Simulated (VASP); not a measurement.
Wanted: the native input for a VASP 6.6.1 run.

| Quantity | Value |
| --- | --- |
| Task | single point |
| Functional | PBE |
| Potentials or basis | VASP PAW PBE potentials, release 64 (Ag) |
| Cutoff | 520 eV |
| k mesh | 1 × 1 × 13 |
| Occupations | gaussian, width 0.05 eV |
| Spin | no spin polarisation |
| Dipole correction | no |
| Further INCAR settings | ALGO = Fast; EDIFF = 1e-06; NBANDS = 60 |

The structure of Ag lies in POSCAR:

```
Ag
1.0
   13.1000000000      0.0000000000      0.0000000000
    0.0000000000     13.4000000000      0.0000000000
    0.0000000000      0.0000000000      2.8702466211
Ag
9
Direct
    0.5000000000      0.5000000000      0.0000000000
    0.5000000000      0.3097066498      0.5000000000
    0.5000000000      0.6902933502      0.5000000000
    0.3053387795      0.5000000000      0.5000000000
    0.6946612205      0.5000000000      0.5000000000
    0.3158653864      0.3199765543      0.0000000000
    0.3158653864      0.6800234457      0.0000000000
    0.6841346136      0.3199765543      0.0000000000
    0.6841346136      0.6800234457      0.0000000000
```

The input as run:

INCAR

```
SYSTEM = Ag
PREC = Accurate
ENCUT = 520
EDIFF = 1E-6
ISMEAR = 0
SIGMA = 0.05
LREAL = .FALSE.
LASPH = .TRUE.
NELM = 100
ALGO = Fast
ISIF = 2
LWAVE = .FALSE.
LCHARG = .TRUE.
GGA = PE
LELF = .TRUE.
LVHAR = .TRUE.
NBANDS = 60
```

KPOINTS

```
Automatic mesh
0
G
  1 1 13
  0 0 0
```

Potentials or basis: VASP PAW PBE potentials, release 64 (Ag).

The run is started by

```bash
$ cat potpaw_PBE.64/Ag/POTCAR > POTCAR
$ mpirun -np 1 vasp_std > vasp.out
```

It gave:

The largest force is 0.009 eV/Å and the band gap on the k mesh is zero (an odd number of electrons rules out a gap without spin polarisation).

It took 6.2 min on 1 thread of Oxide Virtual Turin-like Processor, with other jobs on the host, peak memory 0.54 GiB.
